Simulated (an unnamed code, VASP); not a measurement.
**One calculation of CoSi2, two programs**

The input INCAR:

```
SYSTEM = CoSi2
  ALGO = Normal
  EDIFF = 1E-7
  EDIFFG = -0.01
  ENCUT = 600
  GGA = PS
  GGA_COMPAT = .FALSE.
  IBRION = 2
  ISIF = 3
  ISMEAR = 0
  LASPH = .TRUE.
  LCHARG = .FALSE.
  LREAL = .FALSE.
  LWAVE = .FALSE.
  NELM = 120
  NELMIN = 4
  NSW = 80
  PREC = Accurate
  SIGMA = 0.1
```

File KPOINTS:

```
k-points
0
G
  10 10 10
  0 0 0
```

File POSCAR:

```
CoSi2
1.0
   -2.7138807266      2.7138807266      2.4049646435
    2.7138807266     -2.7138807266      2.4049646435
    2.7138807266      2.7138807266     -2.4049646435
Co Si
2 4
Direct
    0.2500000000      0.2500000000      0.0000000000
    0.7500000000      0.7500000000      0.0000000000
    0.6576006321      0.1576006321      0.8152012642
    0.1576006321      0.3423993679      0.5000000000
    0.3423993679      0.8423993679      0.1847987358
    0.8423993679      0.6576006321      0.5000000000
```

Input for the unnamed code:

```yaml
crystal:
  lattice:
    - [-2.7138807266, 2.7138807266, 2.4049646435]
    - [2.7138807266, -2.7138807266, 2.4049646435]
    - [2.7138807266, 2.7138807266, -2.4049646435]
  atoms:
    - { symbol: Co, position: [0.25, 0.25, 0.0] }
    - { symbol: Co, position: [0.75, 0.75, 0.0] }
    - { symbol: Si, position: [0.6576006321, 0.1576006321, 0.8152012642] }
    - { symbol: Si, position: [0.1576006321, 0.3423993679, 0.5] }
    - { symbol: Si, position: [0.3423993679, 0.8423993679, 0.1847987358] }
    - { symbol: Si, position: [0.8423993679, 0.6576006321, 0.5] }
basis:
  ecutwfc: 420
kpoints:
  mp_grid: { grid: [10, 10, 10] }
hamiltonian:
  xc: pbesol
scf:
  occupations: { method: gaussian, width: 0.1 }
output:
  forces: true
  stress: true
  eigenvalues: true
relax:
  adjacent_minimum: "off"
  f_tol: 0.01
  max_steps: 60
  cell: { stress_tol: 0.1 }
```

Alike in both runs: task relaxation of cell and atoms; functional PBEsol; k mesh 10 × 10 × 10; occupations gaussian, width 0.1 eV; no spin polarisation.

|  | VASP | unnamed code |
| --- | --- | --- |
| version | VASP 6.6.1 | unnamed code |
| potentials or method | VASP PAW PBE potentials, release 64 (Co, Si) | scalar-relativistic, plane waves, PAW |
| plane-wave cutoff (eV) | 600 | 420 |
| valence electrons in the cell | 34 | 50 |

```csv
,VASP,unnamed code,unnamed code less VASP
"gap on the k mesh at the Fermi level, each at its own relaxed structure (eV)",none,none,-
relaxed volume (Å³/atom),11.82,11.82,0.000
relaxed length of the cell vector where the two differ most in proportion (Å),4.531,4.531,-0.0003
```

VASP's potentials were made for PBE, not for PBEsol. A gap of «none» marks a metal or a gap that the smearing closes. VASP's potentials hold 34 valence electrons a cell and the unnamed code's 50, so a difference there can come from the potentials and not from the codes.

Time and hardware:

|  | unnamed code | VASP |
| --- | --- | --- |
| wall time | 56 s | not given |
| run on | 1 thread | 1 core |
| processor | Arm Neoverse V1 | AMD EPYC 9R45 (Zen 5) |
| launch command | `dft run input.yaml --threads 1 --pin off --max-ram 2560MiB --backend cpu --events-out ev --progress --plain --runs-dir out` | `mpirun -np 1 vasp_std > vasp.out` |

Each time is that of a single run on a shared host, so it is rough. The unnamed code's time covers its whole relaxation, of 4 steps. The unnamed code was a development build. These times show the scale of the cost.
